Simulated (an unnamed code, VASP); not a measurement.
## Two plane-wave programs on Pt

```
Pt
1.0
     2.75854    0.00000    0.00000
    -1.37927    2.62786    0.00000
     0.00000    0.00000    4.78138
Pt
2
Direct
  0.66667 0.33333 0.75000
  0.33333 0.66667 0.25000
```

Change from the starting cell: normal strain along x +0.0000, normal strain along y +0.1000.

Alike in both runs: task single point; functional PBE; k mesh 18 × 18 × 10; occupations gaussian, width 0.15 eV; no spin polarisation.

```csv
,VASP,unnamed code
version,VASP 6.6.1,unnamed code
potentials or method,"VASP PAW PBE potentials, release 64 (Pt)","scalar-relativistic, plane waves, PAW"
plane-wave cutoff (eV),520,420
valence electrons in the cell,20,36
```

```csv
,VASP,unnamed code,unnamed code less VASP
gap on the k mesh at the Fermi level (eV),none,none,-
pressure (GPa),-16.9,-16.6,+0.30
"traceless stress, the component that is largest in VASP (GPa)",-5.52,-5.55,-0.036
rms of the force components (eV/Å),0.016,0.014,-0.0016
```

Atom by atom the forces differ by 0.002 eV/Å (rms over components). A gap of «none» marks a metal or a gap that the smearing closes. With one functional, cell and mesh, what is left measures potentials, basis and numerics. VASP's potentials hold 20 valence electrons a cell and the unnamed code's 36, so a difference there can come from the potentials and not from the codes.

Neither program's run includes spin-orbit coupling.

Time and hardware:

- unnamed code: 7.5 s of wall time on 1 thread of an Intel Xeon 6975P-C (Granite Rapids), started by `dft run input.yaml --threads 1 --pin off --max-ram 2048MiB --backend cpu --events-out ev --progress --plain --runs-dir out`.

Each time is that of a single run on a shared host, so it is rough. A time includes anything else that the run computed. The unnamed code was a development build.
